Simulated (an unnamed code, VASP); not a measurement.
Ti11BiO24: VASP beside the unnamed code

```
Bi Ti O
1.0
     4.59220    4.59220    0.00000
    -4.59220    4.59220    0.00000
     0.00000    0.00000    8.87220
Bi Ti O
1 11 24
Direct
  0.00000 0.00000 0.00000
  0.00000 0.00000 0.33333
  0.00000 0.00000 0.66667
  0.50000 0.50000 0.00000
  0.50000 0.50000 0.33333
  0.50000 0.50000 0.66667
  0.50000 0.00000 0.16667
  0.50000 0.00000 0.50000
  0.50000 0.00000 0.83333
  0.00000 0.50000 0.16667
  0.00000 0.50000 0.50000
  0.00000 0.50000 0.83333
  0.30496 0.00000 0.00000
  0.30496 0.00000 0.33333
  0.30496 0.00000 0.66667
  0.80496 0.50000 0.00000
  0.80496 0.50000 0.33333
  0.80496 0.50000 0.66667
  0.50000 0.30496 0.16667
  0.50000 0.30496 0.50000
  0.50000 0.30496 0.83333
  0.00000 0.80496 0.16667
  0.00000 0.80496 0.50000
  0.00000 0.80496 0.83333
  0.69504 0.00000 0.00000
  0.69504 0.00000 0.33333
  0.69504 0.00000 0.66667
  0.19504 0.50000 0.00000
  0.19504 0.50000 0.33333
  0.19504 0.50000 0.66667
  0.50000 0.69504 0.16667
  0.50000 0.69504 0.50000
  0.50000 0.69504 0.83333
  0.00000 0.19504 0.16667
  0.00000 0.19504 0.50000
  0.00000 0.19504 0.83333
```

Alike in both runs: task electric field gradients; functional PBE; k mesh 3 × 3 × 2; occupations fermi-dirac, width 0.01 eV; collinear spin.

|  | VASP | unnamed code |
| --- | --- | --- |
| version | VASP 6.6.1 | unnamed code |
| potentials or method | VASP PAW PBE potentials, release 64 (Bi_d, Ti_sv, O) | plane-wave PAW, scalar-relativistic |
| plane-wave cutoff (eV) | 520 | 420 |
| valence electrons in the cell | 291 | 291 |

|  | VASP | unnamed code | unnamed code less VASP |
| --- | --- | --- | --- |
| pressure (GPa) | 14.9 | 14.2 | -0.68 |
| traceless stress, the component that is largest in VASP (GPa) | 2.75 | 2.55 | -0.203 |
| rms of the force components (eV/Å) | 0.895 | 0.886 | -0.0086 |
| net moment per atom (μB) | 0.01 | 0.01 | 0.000 |
| size of Vzz on the site where it differs most (V/Å²) | 145.5 | 133.8 | -11.72 |

Atom by atom the forces differ by 0.016 eV/Å (rms over components).

Neither program's run includes spin-orbit coupling.

How long it took:

- unnamed code: 53 s of wall time on 4 threads of an Arm Neoverse V2, started by `dft run input.yaml --threads 4 --pin off --max-ram 8192MiB --backend cpu --events-out ev --progress --plain --runs-dir out`.

Each run was timed once on a host shared with other jobs, which can slow it. A run may also have computed things that aren't shown. The unnamed code was a development build. These times show the scale of the cost.
